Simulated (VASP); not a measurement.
The system is NbH2.

```
Nb H
1.0
     0.00000    2.28150    2.28150
     2.28150    0.00000    2.28150
     2.28150    2.28150    0.00000
Nb H
1 2
Direct
  0.00000 0.00000 0.00000
  0.25000 0.25000 0.25000
  0.75000 0.75000 0.75000
```

* Program: VASP 6.6.1
* Task: relaxation of volume and atoms at fixed shape
* Functional: PBEsol
* Potentials or basis: VASP PAW PBE potentials, release 64 (Nb_sv, H)
* Cutoff: 500 eV
* k mesh: 8 × 8 × 8
* Occupations: fermi-dirac, width 0.02 eV
* Spin: no spin polarisation

At the start: pressure -5.7 GPa; volume 7.92 Å³/atom.

Q: Where does the relaxation end?

A: Over 3 steps the energy falls by 4.4 meV/atom and the volume is 7.67 Å³/atom (-3.1 %); space group Fm-3m (No. 225, to 0.1 Å) before and after.

Step by step:
```
step  energy change (eV)  largest force (eV/Å)  pressure (GPa)  volume (Å³)
   1              0.0000                0.0000           -5.69        23.75
   2             -0.0120                0.0000            1.91        22.80
   3             -0.0133                0.0000            0.01        23.02
```

Final structure:
```yaml
crystal:
  lattice:
    - [0.00000, 2.25781, 2.25781]
    - [2.25781, 0.00000, 2.25781]
    - [2.25781, 2.25781, 0.00000]
  atoms:
    - { symbol: Nb, position: [0.00000, 0.00000, 0.00000] }
    - { symbol: H, position: [0.25000, 0.25000, 0.25000] }
    - { symbol: H, position: [0.75000, 0.75000, 0.75000] }
```

Caveat: the PAW data sets were made with another functional, which shifts forces and pressure a little; an odd number of electrons without spin polarisation forces a metal; a magnetic or distorted state may lie lower.

Cost: the PBEsol cell relaxation behind this (3 atoms in its input) took 50 s (wall time) on one MPI rank of Intel Xeon 8481C. Command: `mpirun -np 1 vasp_std > vasp.out`. The host was shared, so the time is rough.
